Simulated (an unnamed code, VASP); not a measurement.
Ge: VASP beside the unnamed code

The input INCAR:

```
PREC = Accurate ; ENCUT = 520
EDIFF = 1E-6 ; ISMEAR = 0
SIGMA = 0.1 ; LREAL = False
LASPH = True ; NELM = 100
ALGO = Normal ; ISIF = 2
LWAVE = False ; LCHARG = False
GGA = PE ; NBANDS = 21
```

KPOINTS

```
Automatic mesh
0
Gamma
  14 14 14
```

File POSCAR:

```
Ge
1.0
   -2.5274201573      2.5274201573      1.6544810167
    2.4325917353     -2.4325917353      1.3050712721
    2.8363589236      2.7415305016     -1.4797761444
Ge
2
Direct
    0.2458801149      0.7458801149      0.4917602299
    0.5041198851      0.5041198851      0.0082397701
```

Input for the unnamed code:

```yaml
crystal:
  lattice:
    - [-2.5274201573, 2.5274201573, 1.6544810167]
    - [2.4325917353, -2.4325917353, 1.3050712721]
    - [2.8363589236, 2.7415305016, -1.4797761444]
  atoms:
    - { symbol: Ge, position: [0.2458801149, 0.7458801149, 0.4917602299] }
    - { symbol: Ge, position: [0.5041198851, 0.5041198851, 0.0082397701] }
basis:
  ecutwfc: 420
kpoints:
  mp_grid: { grid: [14, 14, 14] }
hamiltonian:
  xc: pbe
scf:
  occupations: { method: gaussian, width: 0.1 }
output:
  forces: true
  stress: true
  eigenvalues: true
  populations: true
```

Alike in both runs: task single point; functional PBE; k mesh 14 × 14 × 14; occupations gaussian, width 0.1 eV; no spin polarisation.

```csv
,VASP,unnamed code
version,VASP 6.6.1,unnamed code
potentials or method,"VASP PAW PBE potentials, release 64 (Ge_d)","scalar-relativistic, plane waves, PAW"
plane-wave cutoff (eV),520,420
valence electrons in the cell,28,28
```

VASP gave:

* gap on the k mesh at the Fermi level (eV): none
* pressure (GPa): -2.6
* traceless stress, the component that is largest in VASP (GPa): -3.34
* rms of the force components (eV/Å): 0.040

Question: Estimate the unnamed code's values.

Answer: gap on the k mesh at the Fermi level (eV): none; pressure (GPa): -2.5; traceless stress, the component that is largest in VASP (GPa): -3.35; rms of the force components (eV/Å): 0.040.

Atom by atom the forces differ by 0.000 eV/Å (rms over components). A gap of «none» marks a metal or a gap that the smearing closes.
